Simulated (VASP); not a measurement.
Here is a VASP 6.6.1 calculation.

File INCAR:

```
  ALGO = Normal
  EDIFF = 1E-6
  ENCUT = 520
  GGA = PS
  GGA_COMPAT = F
  ISIF = 2
  ISMEAR = -1
  LASPH = T
  LCHARG = F
  LREAL = F
  LWAVE = F
  NBANDS = 38
  NELM = 120
  PREC = Accurate
  SIGMA = 0.05
```

The input KPOINTS:

```
k-points
0
Gamma
  1 1 1
```

The input POSCAR:

```
H12CO5
1.0
    5.7184790000      0.0000000000      0.0000000000
    0.0000000000      5.7184790000      0.0000000000
    0.0000000000      0.0000000000      5.7184790000
O H C
5 12 1
Direct
    0.8600188966      0.1553559959      0.5325541984
    0.5266085615      0.0581273447      0.1521908186
   -0.0368454619      0.4819463357      0.1588359422
    0.1393552376      0.9261553640      0.8581127954
    0.4678516787      0.8631665868      0.5579630528
    0.7055022848      0.0833788145      0.5707286850
    0.8309377371      0.3092780440      0.4523230740
    0.6748123059      0.1236167869      0.1293176035
    0.4167192010      0.0407101259      0.0137274265
    0.0198129608      0.6357284865      0.1152229465
    0.0950602424      0.3858893248      0.1439543627
    0.0617996499      1.0493174846      0.7726530079
    0.2547005943      0.8909362087      0.7314007798
    0.6138695272      0.6079238903      0.7641017830
    0.4631301435      0.9137744495      0.3953848567
    0.4361999056      0.4969852998      0.5149446208
    0.7384481083      0.6207944455      0.4812993105
    0.5678083281      0.6319162840      0.5734391960
```

Potentials or basis: VASP PAW PBE potentials, release 64 (O, H, C).

Run with:

```sh
$ cat potpaw_PBE.64/O/POTCAR potpaw_PBE.64/H/POTCAR potpaw_PBE.64/C/POTCAR > POTCAR
$ mpirun -np 1 vasp_gam > vasp.out
```

Question: What does it give for the largest force?

Answer: 3.234 eV/Å.

Question: What does it give for the pressure?

Answer: 0.2 GPa.

Forces on the atoms (eV/Å):
```
O   -0.255  0.785 -0.209
O   -3.038 -1.105  0.088
O   -1.628  0.781  0.435
O    0.803 -0.250  0.715
O    0.243 -0.874  0.919
H    0.398  0.209 -0.215
H    0.236 -1.014  0.462
H    1.745  0.865 -0.839
H    0.763  0.190  0.640
H   -0.061  0.612 -0.355
H    1.653 -1.435 -0.165
H   -1.218  0.868 -0.328
H    0.374 -0.545 -0.031
H   -0.413 -0.121 -0.826
H    0.062  0.469 -1.405
H    0.602  0.352  0.136
H   -0.346  0.125 -0.272
C    0.079  0.089  1.248
```

Caveat: the k points lie up to 1.10 Å⁻¹ apart, too coarse for converged energies, forces and pressures; the PAW data sets were made with another functional, which shifts forces and pressure a little.

The PBEsol single point behind this (18 atoms in its input) took 20 s of wall time on one MPI rank of AMD EPYC 7R43 (Zen 3). The host was shared with other jobs.
